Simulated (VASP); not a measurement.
A run of VASP 6.6.1:

File INCAR:

```
  PREC = Accurate
  ENCUT = 520
  EDIFF = 1E-6
  ISMEAR = 0
  SIGMA = 0.01
  LREAL = False
  LASPH = True
  NELM = 60
  ALGO = Normal
  ISIF = 2
  LWAVE = False
  LCHARG = True
  GGA = CA
  LELF = True
  LVHAR = True
  NBANDS = 30
```

The input KPOINTS:

```
regular mesh
0
Gamma
  4 4 4
```

The input POSCAR:

```
CsPbI2Br
1.0
    6.3752960000      0.0000000000      0.0000000000
    0.0000000000      6.3752960000      0.0000000000
    0.0000000000      0.0000000000      5.9622200000
Cs Pb I Br
1 1 2 1
Direct
    0.5031371092      0.5000000000      0.5000000000
    0.0000000000      0.0000000000      0.0000000000
    0.0000000000      0.5000000000      0.0000000000
    0.5000000000      0.0000000000      0.0000000000
    0.0000000000      0.0000000000      0.5000000000
```

Potentials or basis: VASP PAW LDA potentials, release 64 (Cs_sv, Pb_d, I, Br).

The run is started by

```sh
$ cat potpaw_LDA.64/Cs_sv/POTCAR potpaw_LDA.64/Pb_d/POTCAR potpaw_LDA.64/I/POTCAR potpaw_LDA.64/Br/POTCAR > POTCAR
$ mpirun -np 1 vasp_std > vasp.out
```

Hardware: 1 thread of Intel(R) Xeon(R) Platinum 8259CL CPU @ 2.50GHz (Skylake/Cascade Lake), on a shared host.

**Question.** Estimate the wall time of this run.

**Answer.** Wall time 2.5 min on 1 thread of Intel(R) Xeon(R) Platinum 8259CL CPU @ 2.50GHz (Skylake/Cascade Lake) (shared host), peak memory 0.41 GiB. Counts: scf iterations 14, k points 27.
